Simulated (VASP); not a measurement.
# Ga4P4CO: single point with PBE+D3(BJ)

Ga4P4CO, a slab with vacuum:

```
CELL_PARAMETERS angstrom
7.76242 0.00000 0.00000
-3.88121 6.72245 0.00000
0.00000 0.00000 18.39681
ATOMIC_POSITIONS crystal
Ga 0.16667 0.33333 0.23900
Ga 0.16667 0.83333 0.23900
Ga 0.66667 0.33333 0.23900
Ga 0.66667 0.83333 0.23900
P 0.33333 0.16667 0.21743
P 0.33333 0.66667 0.21743
P 0.83333 0.16667 0.21743
P 0.83333 0.66667 0.21743
C 0.75000 0.75000 0.33086
O 0.70686 0.79314 0.38547
```

| Property | Result |
| --- | --- |
| Program | VASP 6.6.1 |
| Task | single point |
| Functional | PBE |
| Dispersion | D3(BJ) |
| Potentials or basis | VASP PAW PBE potentials, release 64 (Ga_d, P, C, O) |
| Cutoff | 520 eV |
| k mesh | 6 × 6 × 1 |
| Occupations | gaussian, width 0.05 eV |
| Spin | no spin polarisation |
| Dipole correction | yes |
| Further INCAR settings | ALGO = Normal; EDIFF = 1e-06; NBANDS = 52; NELMDL = -8 |

```
Largest force              : 3.184 eV/Å
Band gap on the k mesh     : 0.01 eV (least direct gap 0.30 eV)
Dispersion energy per atom : -0.122 eV
```

Forces on the atoms (eV/Å):
```
Ga  -0.026  0.015 -0.027
Ga   0.095 -0.067 -0.140
Ga   0.106 -0.048 -0.140
Ga  -0.853  0.492 -0.892
P   -0.024  0.014 -0.038
P   -0.101 -0.153 -0.171
P    0.082  0.164 -0.171
P    2.112 -1.220 -1.882
C   -2.469  1.425  1.417
O    1.078 -0.622  2.042
```

Levels at points of the mesh, in eV from the valence-band top:
```
           k point  band 37  band 38  band 39  band 40  band 41  band 42  band 43  band 44  band 45  band 46
(0.00, 0.00, 0.00)    -1.54    -1.41    -1.39    -1.38    -0.35     0.01     0.51     0.87     1.07     1.17
(0.50, 0.00, 0.00)    -2.40    -2.22    -1.85    -1.46    -0.31     0.29     0.97     1.65     1.79     1.87
(0.50, 0.50, 0.00)    -2.35    -2.24    -2.00    -1.40     0.00     0.30     1.07     1.77     1.84     1.84
```

It took 58 min on 1 thread of Intel Xeon 8259CL (shared host), peak memory 1.3 GiB.
